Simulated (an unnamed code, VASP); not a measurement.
## Two plane-wave programs on NaH2

INCAR

```
PREC = Accurate ; ENCUT = 600
EDIFF = 1E-6 ; ISMEAR = 0
SIGMA = 0.1 ; LREAL = F
LASPH = T ; NELM = 100
ALGO = Normal ; ISIF = 3
LWAVE = F ; LCHARG = F
GGA = PE ; IBRION = 2
NSW = 90 ; EDIFFG = -0.04
```

Contents of KPOINTS:

```
Automatic mesh
0
Gamma
  6 6 4
```

Contents of POSCAR:

```
NaH2
1.0
    1.9859564623     -3.9005478926      0.0000000000
    1.9859564623      3.9005478926      0.0000000000
    0.0000000000      0.0000000000      4.4678549849
Na H
2 4
Direct
    0.6563605756      0.3436394244      0.2500000000
    0.3436394244      0.6563605756      0.7500000000
    0.1429470413      0.1429470413      0.2500000000
    0.8570529587      0.8570529587      0.2500000000
    0.1429470413      0.1429470413      0.7500000000
    0.8570529587      0.8570529587      0.7500000000
```

Input for the unnamed code:

```yaml
crystal:
  lattice:
    - [1.9859564623, -3.9005478926, 0.0]
    - [1.9859564623, 3.9005478926, 0.0]
    - [0.0, 0.0, 4.4678549849]
  atoms:
    - { symbol: Na, position: [0.6563605756, 0.3436394244, 0.25] }
    - { symbol: Na, position: [0.3436394244, 0.6563605756, 0.75] }
    - { symbol: H, position: [0.1429470413, 0.1429470413, 0.25] }
    - { symbol: H, position: [0.8570529587, 0.8570529587, 0.25] }
    - { symbol: H, position: [0.1429470413, 0.1429470413, 0.75] }
    - { symbol: H, position: [0.8570529587, 0.8570529587, 0.75] }
basis:
  ecutwfc: 420
kpoints:
  mp_grid: { grid: [6, 6, 4] }
hamiltonian:
  xc: pbe
scf:
  occupations: { method: gaussian, width: 0.1 }
  lower_state_search: "off"
output:
  forces: true
  stress: true
  eigenvalues: true
relax:
  adjacent_minimum: "off"
  f_tol: 0.04
  max_steps: 70
  cell: { stress_tol: 0.4 }
```

Alike in both runs: task relaxation of cell and atoms; functional PBE; k mesh 6 × 6 × 4; occupations gaussian, width 0.1 eV; no spin polarisation.

```csv
,VASP,unnamed code
version,VASP 6.6.1,unnamed code
potentials or method,"VASP PAW PBE potentials, release 64 (Na_pv, H), cutoff 600 eV","scalar-relativistic, plane waves, PAW"
valence electrons in the cell,18,22
```

VASP gave:

| Property | Result |
| --- | --- |
| gap on the k mesh at the Fermi level, each at its own relaxed structure (eV) | none |
| relaxed volume (Å³/atom) | 17.80 |
| relaxed cell length with the largest relative difference (Å) | 5.127 |

Question: Estimate the unnamed code's values.

Answer: gap on the k mesh at the Fermi level, each at its own relaxed structure (eV): none; relaxed volume (Å³/atom): 18.29; relaxed cell length with the largest relative difference (Å): 5.076.

A gap of «none» marks a metal or a gap that the smearing closes. VASP's potentials hold 18 valence electrons a cell and the unnamed code's 22, so a difference there can come from the potentials and not from the codes.

Noted on VASP's run: the volume moved by over 15 %.

How long it took:

|  | unnamed code | VASP |
| --- | --- | --- |
| wall time | 84 s | not given |
| run on | 1 thread | 1 core |
| processor | Intel Xeon Platinum 8259CL (Skylake/Cascade Lake) | Intel Xeon 6975P-C (Granite Rapids) |
| launch command | `dft run input.yaml --threads 1 --pin off --max-ram 2560MiB --backend cpu --events-out ev --progress --plain --runs-dir out` | `mpirun -np 1 vasp_std > vasp.out` |

Each time is that of a single run on a host shared with other jobs, which can slow it. The unnamed code's time covers its whole relaxation, of 17 steps. The unnamed code was a development build. These times show the scale of the cost.
